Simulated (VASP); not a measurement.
A run of VASP 6.6.1:

INCAR

```
SYSTEM = Ga2SbN3
ALGO     = Normal         ! electronic algorithm
EDIFF    = 1E-6           ! SCF threshold, eV
ENCUT    = 600            ! plane-wave cutoff, eV
GGA      = PE             ! functional
GGA_COMPAT= .False.      
ISIF     = 2              ! what is computed and relaxed
ISMEAR   = 0              ! smearing method
LASPH    = .True.         ! aspherical terms in the spheres
LCHARG   = .True.         ! write CHGCAR
LELF     = .True.         ! ELF
LREAL    = .False.        ! projectors in reciprocal space
LVHAR    = .True.       
LWAVE    = .False.        ! write WAVECAR
NBANDS   = 32             ! bands
NELM     = 120            ! most SCF steps
PREC     = Accurate       ! precision mode
SIGMA    = 0.15           ! smearing width, eV
```

Contents of KPOINTS:

```
k-points
0
Gamma
  3 3 2
  0 0 0
```

POSCAR

```
Ga2SbN3
1.0
    4.5832847977      0.0000000000      0.0000000000
    0.0000000000      4.5832847977      0.0000000000
    0.0000000000      0.0000000000      4.0965316416
Ga Sb N
2 1 3
Direct
    0.5000000000      0.0000000000      1.0492449146
    0.0000000000      0.5000000000      1.0492449146
    0.0000000000      0.0000000000      0.5493064702
    0.5000000000      0.0000000000      0.5492060069
    0.0000000000      0.5000000000      0.5492060069
    0.0000000000      0.0000000000      0.0493047366
```

Potentials or basis: VASP PAW PBE potentials, release 64 (Ga_d, Sb, N).

Launch:

```sh
$ cat potpaw_PBE.64/Ga_d/POTCAR potpaw_PBE.64/Sb/POTCAR potpaw_PBE.64/N/POTCAR > POTCAR
$ mpirun -np 1 vasp_std > vasp.out
```

Hardware: 1 thread of Intel Xeon 8481C, with other jobs on the host.

Q: How long does it take, and how much memory?

A: It took 35 s on 1 thread of Intel Xeon 8481C, with other jobs on the host, peak memory 0.24 GiB. Counts: scf iterations 17, k points 6.
